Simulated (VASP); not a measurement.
Wanted: the native input for a VASP 6.6.1 run.

| Quantity | Value |
| --- | --- |
| Task | single point |
| Functional | r2SCAN |
| Potentials or basis | VASP PAW PBE potentials, release 64 (Ti_sv, O) |
| Cutoff | 520 eV |
| k mesh | 6 × 6 × 4 |
| Occupations | gaussian, width 0.02 eV |
| Spin | no spin polarisation |
| Dipole correction | no |
| Further INCAR settings | ALGO = Normal; EDIFF = 1e-07; NBANDS = 60 |

Crystal: TiO2.

```
Ti O
1.0
     3.77771    0.00000    0.00000
     0.00000    3.77771    0.00000
     0.00000    0.00000    9.39235
Ti O
4 8
Direct
  0.00000 0.50000 0.75000
  0.50000 0.50000 0.00000
  0.50000 0.00000 0.25000
  0.00000 0.00000 0.50000
  0.00000 0.50000 0.95977
  0.50000 0.50000 0.79023
  0.50000 0.00000 0.04023
  0.00000 0.00000 0.70977
  0.50000 0.00000 0.45977
  0.00000 0.00000 0.29023
  0.00000 0.50000 0.54023
  0.50000 0.50000 0.20977
```

This cell differs from its parent crystal: strain along c alone, the other axes held: -2.0 %, then relaxed in part.

One way to write it, as run:

POSCAR

```
TiO2
1.0
    3.7777089757      0.0000000000      0.0000000000
    0.0000000000      3.7777089757      0.0000000000
    0.0000000000      0.0000000000      9.3923451484
Ti O
4 8
Direct
    0.0000000000      0.5000000000      0.7500000000
    0.5000000000      0.5000000000      0.0000000000
    0.5000000000      0.0000000000      0.2500000000
    0.0000000000      0.0000000000      0.5000000000
    0.0000000000      0.5000000000      0.9597737040
    0.5000000000      0.5000000000      0.7902262960
    0.5000000000      0.0000000000      0.0402262960
    0.0000000000      0.0000000000      0.7097737040
    0.5000000000      0.0000000000      0.4597737040
    0.0000000000      0.0000000000      0.2902262960
    0.0000000000      0.5000000000      0.5402262960
    0.5000000000      0.5000000000      0.2097737040
```

INCAR.step1

```
ALGO = Normal
EDIFF = 1E-4
ENCUT = 520
GGA = PE
ISMEAR = 0
LASPH = True
LCHARG = False
LREAL = False
LWAVE = True
NBANDS = 60
NELM = 80
PREC = Accurate
SIGMA = 0.02
```

INCAR.step2

```
ALGO = Normal
EDIFF = 1E-7
ENCUT = 520
ISIF = 2
ISMEAR = 0
ISTART = 1
LASPH = True
LCHARG = True
LELF = True
LMIXTAU = True
LREAL = False
LVHAR = True
LWAVE = False
METAGGA = R2SCAN
NBANDS = 60
NELM = 80
PREC = Accurate
SIGMA = 0.02
```

KPOINTS

```
k-points
0
Gamma
  6 6 4
```

Potentials or basis: VASP PAW PBE potentials, release 64 (Ti_sv, O).

The run is started by

```bash
$ cat potpaw_PBE.64/Ti_sv/POTCAR potpaw_PBE.64/O/POTCAR > POTCAR
$ cp INCAR.step1 INCAR
$ mpirun -np 1 vasp_std > vasp.out
$ cp INCAR.step2 INCAR
$ mpirun -np 1 vasp_std > vasp.out
```

Results of the run:

- Pressure: 4.8 GPa
- Largest force: 0.036 eV/Å
- Band gap on the k mesh: 2.54 eV

Caveat: the cell differs from its parent crystal (strain along c alone, the other axes held: -2.0 %, then relaxed in part); the cell stands under pressure; the PAW data sets were made with another functional, which shifts forces and pressure a little.

It took 33 min on 1 thread of Oxide Virtual Turin-like Processor, on a shared host, peak memory 0.31 GiB.
